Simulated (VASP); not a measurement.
A run of VASP 6.6.1 is set up as follows.

File INCAR:

```
SYSTEM = PtS2
  ALGO = Normal
  DIPOL = 0.5 0.5 0.376
  EDIFF = 1E-6
  ENCUT = 400
  GGA = PE
  GGA_COMPAT = .False.
  IDIPOL = 3
  ISIF = 2
  ISMEAR = 0
  IVDW = 12
  LASPH = .True.
  LCHARG = .True.
  LDIPOL = .True.
  LELF = .True.
  LREAL = .False.
  LVACPOTAV = .True.
  LVHAR = .True.
  LWAVE = .False.
  NBANDS = 31
  NELM = 120
  NELMDL = -8
  PREC = Accurate
  SIGMA = 0.05
```

File KPOINTS:

```
k-points
0
Gamma
  9 9 1
  0 0 0
```

POSCAR

```
PtS2
1.0
    3.5412330581      0.0000000000      0.0000000000
   -1.7706165290      3.0667977890      0.0000000000
    0.0000000000      0.0000000000     22.4677902592
Pt S
2 4
Direct
    0.0000000000      0.0000000000      0.2555635200
    0.3333333333     -0.3333333333      0.4969711113
    0.3333333333      0.6666666667      0.3108403207
    0.6666666667      0.3333333333      0.2002867193
    0.6666666667      0.3333333333      0.5522479121
    1.0000000000      0.0000000000      0.4416943106
```

Potentials or basis: VASP PAW PBE potentials, release 64 (Pt, S).

Run with:

```bash
$ cat potpaw_PBE.64/Pt/POTCAR potpaw_PBE.64/S/POTCAR > POTCAR
$ mpirun -np 1 vasp_std > vasp.out
```

Question: Predict the dispersion energy per atom.

Answer: -0.331 eV.

Question: Predict the band gap on the k mesh.

Answer: 1.29 eV (least direct gap 1.49 eV).

Question: Estimate the largest force.

Answer: 0.079 eV/Å.

Forces on the atoms (eV/Å):
```
Pt   0.000  0.000  0.075
Pt   0.000  0.000 -0.075
S    0.000  0.000 -0.079
S    0.000  0.000  0.031
S    0.000  0.000 -0.031
S    0.000  0.000  0.079
```

Caveat: the cell differs from its parent crystal (layers slid over each other); spin-orbit coupling is left out, which moves the levels of the heavy elements.

Run time: the PBE+D3(BJ) single point behind this (6 atoms in its input) took 2 min of wall time on one MPI rank of Intel Xeon 8481C. The host was shared, so the time is rough.
